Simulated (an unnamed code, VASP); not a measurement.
## GaN: VASP beside the unnamed code

File POSCAR:

```
GaN
1.0
   -3.1799996605      0.0000000000      0.0000000000
   -1.5899998302     -2.7539604900      0.0000000000
    0.0000000000      0.0000000000     10.8320000000
Ga N
4 4
Direct
    0.3333333333      0.3333333333      0.6259578102
    0.3333333333      0.3333333333      0.1490375739
    0.6666666667      0.6666666667      0.8644179284
    0.6666666667      0.6666666667      0.3874976920
    0.3333333333      0.3333333333      0.8048028988
    0.3333333333      0.3333333333      0.3278826625
    0.6666666667      0.6666666667      0.0894225443
    0.6666666667      0.6666666667      0.5663427806
```

The input INCAR.step1:

```
SYSTEM = GaN
PREC     = Accurate       ! precision mode
ENCUT    = 520            ! plane-wave cutoff, eV
ISMEAR   = 0              ! smearing method
SIGMA    = 0.05           ! smearing width, eV
LREAL    = .False.        ! projectors in reciprocal space
LASPH    = .True.         ! aspherical terms in the spheres
NELM     = 60             ! most SCF steps
NBANDS   = 46             ! bands
GGA      = PE             ! functional
ALGO     = Normal         ! electronic algorithm
EDIFF    = 1E-4           ! SCF threshold, eV
LWAVE    = .True.         ! write WAVECAR
LCHARG   = .False.        ! write CHGCAR
```

The input INCAR.step2:

```
SYSTEM = GaN
PREC     = Accurate       ! precision mode
ENCUT    = 520            ! plane-wave cutoff, eV
EDIFF    = 1E-7           ! SCF threshold, eV
ISMEAR   = 0              ! smearing method
SIGMA    = 0.05           ! smearing width, eV
LREAL    = .False.        ! projectors in reciprocal space
LASPH    = .True.         ! aspherical terms in the spheres
NELM     = 60             ! most SCF steps
ALGO     = Normal         ! electronic algorithm
ISIF     = 2              ! what is computed and relaxed
LWAVE    = .False.        ! write WAVECAR
LCHARG   = .True.         ! write CHGCAR
METAGGA  = R2SCAN         ! meta-GGA
LMIXTAU  = .True.       
LELF     = .True.         ! ELF
LVHAR    = .True.       
NBANDS   = 46             ! bands
ISTART   = 1
```

The input KPOINTS:

```
regular mesh
0
Gamma
  10 10 3
  0 0 0
```

Input for the unnamed code:

```yaml
crystal:
  lattice:
    - [-3.1799996605, 0.0, 0.0]
    - [-1.5899998302, -2.75396049, 0.0]
    - [0.0, 0.0, 10.832]
  atoms:
    - { symbol: Ga, position: [0.3333333333, 0.3333333333, 0.6259578102] }
    - { symbol: Ga, position: [0.3333333333, 0.3333333333, 0.1490375739] }
    - { symbol: Ga, position: [0.6666666667, 0.6666666667, 0.8644179284] }
    - { symbol: Ga, position: [0.6666666667, 0.6666666667, 0.387497692] }
    - { symbol: "N", position: [0.3333333333, 0.3333333333, 0.8048028988] }
    - { symbol: "N", position: [0.3333333333, 0.3333333333, 0.3278826625] }
    - { symbol: "N", position: [0.6666666667, 0.6666666667, 0.0894225443] }
    - { symbol: "N", position: [0.6666666667, 0.6666666667, 0.5663427806] }
basis:
  ecutwfc: 500
kpoints:
  mp_grid: { grid: [10, 10, 3] }
hamiltonian:
  xc: r2scan
scf:
  occupations: { method: gaussian, width: 0.05 }
output:
  forces: true
  stress: true
  eigenvalues: true
```

Alike in both runs: task single point; functional r2SCAN; k mesh 10 × 10 × 3; occupations gaussian, width 0.05 eV; no spin polarisation.

|  | VASP | unnamed code |
| --- | --- | --- |
| version | VASP 6.6.1 | unnamed code |
| potentials or method | VASP PAW PBE potentials, release 64 (Ga_d, N), cutoff 520 eV | scalar-relativistic, plane waves, PAW |
| valence electrons in the cell | 72 | 72 |

```csv
,VASP,unnamed code,unnamed code less VASP
gap on the k mesh at the Fermi level (eV),1.08,1.09,+0.011
least direct gap on the mesh (eV),1.08,1.09,+0.011
pressure (GPa),-2.1,-3.1,-1.02
"traceless stress, the component that is largest in VASP (GPa)",-5.22,-5.02,+0.201
rms of the force components (eV/Å),0.685,0.674,-0.0109
```

VASP's potentials were made for PBE, not for r2SCAN. Atom by atom the forces differ by 0.018 eV/Å (rms over components). With one functional, cell and mesh, what is left measures potentials, basis and numerics.

How long it took:

- unnamed code: 12 s of wall time on 2 threads of a virtual AMD Turin (Zen 5), started by `dft run input.yaml --threads 2 --pin off --max-ram 5120MiB --backend cpu --events-out ev --progress --plain --runs-dir out`.

Each run was timed once on a shared host, so it is rough. A time includes anything else that the run computed. The unnamed code was a development build. These times show the scale of the cost.
